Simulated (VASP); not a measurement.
Wanted: the native input for a VASP 6.6.1 run.

```yaml
Task: single point
Functional: PBE
Potentials_or_basis: VASP PAW PBE potentials, release 64 (Yb, Se)
Cutoff: 520 eV
k_mesh: 8 × 8 × 8
Occupations: gaussian, width 0.1 eV
Spin: no spin polarisation
Dipole_correction: no
Further_INCAR_settings: ALGO = Normal; EDIFF = 1e-06; NBANDS = 32
```

The structure of YbSe4 lies in POSCAR:

```
YbSe4
1.0
    5.3333263243      0.0000000000      0.0000000000
    0.0000000000      5.3333263243      0.0000000000
    0.0000000000      0.0000000000      5.3333263243
Yb Se
1 4
Direct
    0.5000000000      0.5000000000      0.5000000000
    0.0000000000      0.0000000000      0.0000000000
    0.5000000000      0.5000000000      0.0000000000
    0.5000000000      0.0000000000      0.5000000000
    0.0000000000      0.5000000000      0.5000000000
```

The input as run:

INCAR

```
PREC     = Accurate       # precision mode
ENCUT    = 520            # plane-wave cutoff, eV
EDIFF    = 1E-6           # SCF threshold, eV
ISMEAR   = 0              # smearing method
SIGMA    = 0.1            # smearing width, eV
LREAL    = F              # projectors in reciprocal space
LASPH    = T              # aspherical terms in the spheres
NELM     = 100            # most SCF steps
ALGO     = Normal         # electronic algorithm
ISIF     = 2              # what is computed and relaxed
LWAVE    = F              # write WAVECAR
LCHARG   = F              # write CHGCAR
GGA      = PE             # functional
NBANDS   = 32             # bands
```

KPOINTS

```
regular mesh
0
Gamma
  8 8 8
```

Potentials or basis: VASP PAW PBE potentials, release 64 (Yb, Se).

The run is started by

```bash
$ cat potpaw_PBE.64/Yb/POTCAR potpaw_PBE.64/Se/POTCAR > POTCAR
$ mpirun -np 1 vasp_std > vasp.out
```

Results of the run:

```yaml
Pressure: 0.4 GPa
Band_gap_on_the_k_mesh: zero (band 24 reaches 1.11 eV, above the bottom of band 25 at 0.68 eV)
```

Caveat: spin-orbit coupling is left out, which moves the levels of the heavy elements; without U or exact exchange the f levels are misplaced, which can close gaps and shift moments and volumes.

Wall time 6.3 min on 1 thread of Intel(R) Xeon(R) Platinum 8488C (Sapphire Rapids), on a shared host, peak memory 0.37 GiB.
